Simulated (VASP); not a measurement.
# AlB3P4 (P4mm) in VASP: single point with PBE

Aim: the single point of AlB3P4 with PBE.

Program: VASP 6.6.1. These are calculated values, not measurements. Logs are shortened: lines on timing, memory, paths and dates and some standing lists are left out, and cuts for length are marked.

## (1) The cell of the first run

It takes space group P4mm (No. 99, tetragonal). Conventional cell: a = 4.238 Å, b = 4.238 Å, c = 5.540 Å, α = 90.00°, β = 90.00°, γ = 90.00°. Within 2.9 Å of Al (site symmetry 4mm) lie 5 B at 2.18 to 2.28 Å. Within 3.1 Å of B (site symmetry 4mm) lie 1 Al at 2.18 Å and 8 P at 2.20 to 3.01 Å. B (site symmetry 2mm) has 3 P at 1.95 to 2.15 Å and 2 Al at 2.28 Å within 2.6 Å. Within 2.6 Å of P (site symmetry 2mm) lie 3 B at 1.95 to 2.20 Å and 2 P at 2.29 Å. Within 3.2 Å of P (site symmetry 4mm) lie 6 P at 2.29 to 3.20 Å and 4 B at 3.01 Å. Within 2.8 Å of P (site symmetry 4mm) lie 4 B at 2.15 Å and 1 P at 2.34 Å.

The cell was generated, and may not be a known phase.

## (2) Single point, PBE

INCAR

```
SYSTEM = AlB3P4
PREC = Accurate
ENCUT = 500
EDIFF = 1E-6
ISMEAR = 0
SIGMA = 0.2
LREAL = .False.
LASPH = .True.
NELM = 120
ALGO = Normal
ISIF = 2
LWAVE = .False.
LCHARG = .True.
GGA = PE
LELF = .True.
LVHAR = .True.
NBANDS = 26
GGA_COMPAT = .False.
```

KPOINTS

```
regular mesh
0
Gamma
  4 4 3
  0 0 0
```

POSCAR

```
AlB3P4
1.0
    4.2382663719      0.0000000000      0.0000000000
    0.0000000000      4.2382663719      0.0000000000
    0.0000000000      0.0000000000      5.5400759501
Al B P
1 3 4
Direct
    0.0000000000      0.0000000000      0.4955234819
    0.0000000000      0.0000000000      0.1012186859
    0.5000000000      0.0000000000      0.6454775225
    0.0000000000      0.5000000000      0.6454775225
    0.5000000000      0.0000000000     -0.0025154460
    0.0000000000      0.5000000000     -0.0025154460
    0.5000000000      0.5000000000      0.1530754918
    0.5000000000      0.5000000000      0.5762669673
```

Potentials or basis: VASP PAW PBE potentials, release 64 (Al, B, P).

Launch:

```bash
$ cat potpaw_PBE.64/Al/POTCAR potpaw_PBE.64/B/POTCAR potpaw_PBE.64/P/POTCAR > POTCAR
$ mpirun -np 1 vasp_std > vasp.out
```

OUTCAR:

```text
SYSTEM = AlB3P4
   PREC = Accurate
   ENCUT = 500
   EDIFF = 1E-6
   ISMEAR = 0
   LREAL = .False.
   LASPH = .True.
   NELM = 120
   ISIF = 2
   GGA = PE

 ion  position               nearest neighbor table
   1  0.000  0.000  0.496-   2 2.18   3 2.28   4 2.28   4 2.28   3 2.28   8 3.03   8 3.03   8 3.03
                             8 3.03
   2  0.000  0.000  0.101-   1 2.18   5 2.20   6 2.20   6 2.20   5 2.20
   3  0.500  0.000  0.645-   5 1.95   8 2.15   8 2.15   1 2.28   1 2.28
   4  0.000  0.500  0.645-   6 1.95   8 2.15   8 2.15   1 2.28   1 2.28
   5  0.500  0.000  0.997-   3 1.95   2 2.20   2 2.20   7 2.29   7 2.29
   6  0.000  0.500  0.997-   4 1.95   2 2.20   2 2.20   7 2.29   7 2.29
   7  0.500  0.500  0.153-   5 2.29   6 2.29   5 2.29   6 2.29   8 2.34
   8  0.500  0.500  0.576-   3 2.15   4 2.15   3 2.15   4 2.15   7 2.34   1 3.03   1 3.03   1 3.03
                             1 3.03

  LATTYP: Found a simple tetragonal cell.
 ALAT       =     4.2382663719
 C/A-ratio  =     1.3071561492

  Lattice vectors:

 A1 = (   4.2382663719,   0.0000000000,   0.0000000000)
 A2 = (   0.0000000000,   4.2382663719,   0.0000000000)
 A3 = (   0.0000000000,   0.0000000000,   5.5400759501)

Analysis of symmetry for initial positions (statically):
=====================================================================
 Subroutine PRICEL returns:
 Original cell was already a primitive cell.

 Routine SETGRP: Setting up the symmetry group for a
 simple tetragonal supercell.

 Subroutine GETGRP returns: Found  8 space group operations
 (whereof  8 operations were pure point group operations)
 out of a pool of 16 trial point group operations.

The static configuration has the point symmetry C_4v.

Analysis of symmetry for dynamics (positions and initial velocities):
=====================================================================
 Subroutine PRICEL returns:
 Original cell was already a primitive cell.

 Routine SETGRP: Setting up the symmetry group for a
 simple tetragonal supercell.

 Subroutine GETGRP returns: Found  8 space group operations
 (whereof  8 operations were pure point group operations)
 out of a pool of 16 trial point group operations.

The dynamic configuration has the point symmetry C_4v.

 Subroutine INISYM returns: Found  8 space group operations
 (whereof  8 operations are pure point group operations),
 and found     1 'primitive' translations

----------------------------------------------------------------------------------------

                                     Primitive cell

  volume of cell :      99.5158

  direct lattice vectors                    reciprocal lattice vectors
     4.238266372  0.000000000  0.000000000     0.235945529  0.000000000  0.000000000
     0.000000000  4.238266372  0.000000000     0.000000000  0.235945529  0.000000000
     0.000000000  0.000000000  5.540075950     0.000000000  0.000000000  0.180502941

  length of vectors
     4.238266372  4.238266372  5.540075950     0.235945529  0.235945529  0.180502941

  position of ions in fractional coordinates (direct lattice)
     0.000000000  0.000000000  0.495523482
     0.000000000  0.000000000  0.101218686
     0.500000000  0.000000000  0.645477523
     0.000000000  0.500000000  0.645477523
     0.500000000  0.000000000  0.997484554
     0.000000000  0.500000000  0.997484554
     0.500000000  0.500000000  0.153075492
     0.500000000  0.500000000  0.576266967

  ion indices of the primitive-cell ions
   primitive index   ion index
                 1           1
                 2           2
                 3           3
                 4           4
                 5           5
                 6           6
                 7           7
                 8           8

----------------------------------------------------------------------------------------

 KPOINTS: regular mesh

Automatic generation of k-mesh.
 Grid dimensions read from file:
 generate k-points for:    4    4    3

 Generating k-lattice:

  Cartesian coordinates                     Fractional coordinates (reciprocal lattice)
     0.058986382  0.000000000  0.000000000     0.250000000  0.000000000  0.000000000
     0.000000000  0.058986382  0.000000000     0.000000000  0.250000000  0.000000000
     0.000000000  0.000000000  0.060167647     0.000000000  0.000000000  0.333333333

  Length of vectors
     0.058986382  0.058986382  0.060167647

  Shift w.r.t. Gamma in fractional coordinates (k-lattice)
     0.000000000  0.000000000  0.000000000

 Subroutine IBZKPT returns following result:
 ===========================================

 Found     12 irreducible k-points:

 Following reciprocal coordinates:
            Coordinates               Weight
  0.000000  0.000000  0.000000      1.000000
  0.250000  0.000000  0.000000      4.000000
  0.500000  0.000000  0.000000      2.000000
  0.250000  0.250000  0.000000      4.000000
  0.500000  0.250000  0.000000      4.000000
  0.500000  0.500000  0.000000      1.000000
  0.000000  0.000000  0.333333      2.000000
  0.250000  0.000000  0.333333      8.000000
  0.500000  0.000000  0.333333      4.000000
  0.250000  0.250000  0.333333      8.000000
  0.500000  0.250000  0.333333      8.000000
  0.500000  0.500000  0.333333      2.000000
   k-points           NKPTS =     12   k-points in BZ     NKDIM =     12   number of bands    NBANDS=     26
   number of dos      NEDOS =    301   number of ions     NIONS =      8
   total plane-waves  NPLWV =  40960
   dimension x,y,z NGX =    32 NGY =   32 NGZ =   40
   dimension x,y,z NGXF=    64 NGYF=   64 NGZF=   80
   ions per type =               1   3   4
   NGX,Y,Z   is equivalent  to a cutoff of  12.55, 12.55, 12.00 a.u.
   NGXF,Y,Z  is equivalent  to a cutoff of  25.10, 25.10, 24.01 a.u.
 SYSTEM =  AlB3P4
   PREC   = accura    normal or accurate (medium, high low for compatibility)
   ISTART =      0    job   : 0-new  1-cont  2-samecut
   ICHARG =      2    charge: 1-file 2-atom 10-const
   ISPIN  =      1    spin polarized calculation?
   LNONCOLLINEAR =      F non collinear calculations
   LSORBIT =      F    spin-orbit coupling
   LASPH  =      T    aspherical Exc in radial PAW
   ENCUT  =  500.0 eV  36.75 Ry    6.06 a.u.   7.73  7.73 10.10*2*pi/ulx,y,z
   NELM   =    120;   NELMIN=  2; NELMDL= -5     # of ELM steps
   EDIFF  = 0.1E-05   stopping-criterion for ELM
   LREAL  =      F    real-space projection
   EDIFFG = 0.1E-04   stopping-criterion for IOM
   NSW    =      0    number of steps for IOM
   IBRION =     -1    ionic relax: 0-MD 1-quasi-New 2-CG
   NFREE  =      0    steps in history (QN), initial steepest desc. (CG)
   ISIF   =      2    stress and relaxation
   ISYM   =      2    0-nonsym 1-usesym 2-fastsym
   POTIM  = 0.5000    time-step for ionic-motion
   TEBEG  =    0.0;   TEEND  =   0.0 temperature during run
   PSTRESS=    0.0 pullay stress
   NELECT =      32.0000    total number of electrons
   NUPDOWN=      -1.0000    fix difference up-down
   EMIN   =  10.00;   EMAX   =-10.00  energy-range for DOS
   EFERMI =   0.00;   METHOD = LEGACY
   ISMEAR =     0;   SIGMA  =   0.20  broadening in eV -4-tet -1-fermi 0-gaus
   EFERMI_NEDOS =   21; number of points for ismear=-14 and -15
   IALGO  =     38    algorithm
   IMIX   =      4    mixing-type and parameters
     AMIX     =   0.40;   BMIX     =  1.00
     AMIX_MAG =   1.60;   BMIX_MAG =  1.00
  volume/ion in A,a.u.               =      12.44        83.95
  Fermi-wavevector in a.u.,A,eV,Ry     =   1.121573  2.119465 17.115112  1.257925
  Thomas-Fermi vector in A             =   2.258227
   LORBIT       =      0    0 simple, 1 ext, 2 COOP (PROOUT), +10 PAW based schemes
   GGA     = PE    functional components
   LHFCALC =     F    Hartree Fock is set to
   AEXX    =    0.0000 exact exchange contribution
   IVDW    =     0    specifies the selected vdW correction
   LEPSILON=     F    determine dielectric tensor
   LRPA    =     F    only Hartree local field effects (RPA)
 non-spin polarized calculation
 Gauss-broadening in eV      SIGMA  =   0.20
  energy-cutoff  :      500.00
  volume of cell :       99.52
 maximum number of plane-waves:      2544
 NGX is ok and might be reduce to    32

 number of electron      32.0000000 magnetization

 Free energy of the ion-electron system (eV)
  ---------------------------------------------------
  ext. energy  EPLUGINS =         0.00000000
  ---------------------------------------------------
  free energy    TOTEN  =       -41.29618885 eV

  energy without entropy =      -41.23705013  energy(sigma->0) =      -41.26661949

 E-fermi :   8.1469     XC(G=0): -11.0545

 val. band max:        8.1025205124   @ k =   0.5000   0.5000   0.0000
 cond. band min:       8.1587803235   @ k =   0.0000   0.0000   0.0000
 fundamental gap:      0.0562598111
 Fermi energy:         8.1469278422

 k-point     1 :       0.0000    0.0000    0.0000
  band No.  band energies     occupation
      1      -8.0621      2.00000
      2      -4.1510      2.00000
      3      -2.0784      2.00000
      4      -1.8769      2.00000
      5       0.2060      2.00000
      6       0.2060      2.00000
[... 18 lines left out ...]
     25      14.4185      0.00000
     26      14.4705      0.00000

 k-point     2 :       0.2500    0.0000    0.0000
  band No.  band energies     occupation
      1      -7.6490      2.00000
      2      -3.9647      2.00000
      3      -3.6020      2.00000
      4      -1.8170      2.00000
      5       0.3512      2.00000
      6       0.6058      2.00000
[... 18 lines left out ...]
     25      13.8422      0.00000
[... 260 lines left out ...]
     25      13.7454      0.00000
     26      14.2472      0.00000

 k-point    12 :       0.5000    0.5000    0.3333
  band No.  band energies     occupation
      1      -5.1784      2.00000
      2      -4.4944      2.00000
      3      -4.4944      2.00000
      4      -3.4650      2.00000
      5      -1.3333      2.00000
      6      -0.5203      2.00000
[... 18 lines left out ...]
     25      12.6889      0.00000
     26      13.1747      0.00000

------------------------ aborting loop because EDIFF is reached ----------------------------------------

  FORCE on cell =-STRESS in cart. coord.  units (eV):
  Direction    XX          YY          ZZ          XY          YZ          ZX
  --------------------------------------------------------------------------------------
  -------------------------------------------------------------------------------------
  Total        0.1197161      0.1197161     -0.3910133      0.0000000     -0.0000000      0.0000000
  in kB        1.9273951      1.9273951     -6.2952051      0.0000000     -0.0000000      0.0000000
  external PRESSURE =      -0.8134716 kB  Pullay stress =       0.0000000 kB

 VOLUME and BASIS-vectors are now :
 -----------------------------------------------------------------------------
  energy-cutoff  :      500.00
  volume of cell :       99.52
      direct lattice vectors                 reciprocal lattice vectors
     4.238266372  0.000000000  0.000000000     0.235945529  0.000000000  0.000000000
     0.000000000  4.238266372  0.000000000     0.000000000  0.235945529  0.000000000
     0.000000000  0.000000000  5.540075950     0.000000000  0.000000000  0.180502941

 POSITION                                       TOTAL-FORCE (eV/Angst)
 -----------------------------------------------------------------------------------
      0.00000      0.00000      2.74524        -0.000000      0.000000     -0.038407
      0.00000      0.00000      0.56076         0.000000      0.000000     -0.054347
      2.11913      0.00000      3.57599        -0.000000      0.000000      0.049629
      0.00000      2.11913      3.57599        -0.000000     -0.000000      0.049629
      2.11913      0.00000      5.52614        -0.000000      0.000000      0.050227
      0.00000      2.11913      5.52614        -0.000000      0.000000      0.050227
      2.11913      2.11913      0.84805        -0.000000     -0.000000     -0.088701
      2.11913      2.11913      3.19256         0.000000      0.000000     -0.018255
 -----------------------------------------------------------------------------------
    total drift:                                0.000000     -0.000000      0.000173

  FREE ENERGIE OF THE ION-ELECTRON SYSTEM (eV)
  ---------------------------------------------------
  free  energy   TOTEN  =       -41.2961888537 eV

  energy  without entropy=      -41.2370501258  energy(sigma->0) =      -41.26661949
```

Run time: 53 s. Hardware: 1 thread of AMD EPYC, shared host; peak memory 0.16 GiB.

What came out:

| Item | Value |
| --- | --- |
| Free energy | -41.2962 eV |
| Pressure | -0.1 GPa |
| Largest force | 0.089 eV/Å |
| Band gap on the k mesh | zero (bands 16 and 17 overlap by 1.76 eV) |

Forces on the atoms (eV/Å):
```
Al   0.000  0.000 -0.038
B    0.000  0.000 -0.054
B    0.000  0.000  0.050
B    0.000  0.000  0.050
P    0.000  0.000  0.050
P    0.000  0.000  0.050
P    0.000  0.000 -0.089
P    0.000  0.000 -0.018
```

Levels at points of the mesh, in eV from the Fermi level:
```
           k point  band 13  band 14  band 15  band 16  band 17  band 18  band 19  band 20
(0.00, 0.00, 0.00)    -2.49    -2.49    -2.21     0.01     0.68     0.68     0.86     0.97
(0.50, 0.00, 0.00)    -2.39    -1.46    -1.35    -0.64     0.83     1.55     1.68     2.79
(0.50, 0.50, 0.00)    -0.04     1.12     1.12     1.18     2.54     3.28     4.01     4.12
```

Caveat: the k points lie up to 0.38 Å⁻¹ apart, too coarse for converged energies and pressures of a metal.

The gap in the log of VASP goes by the Fermi energy; the results here count the filled bands.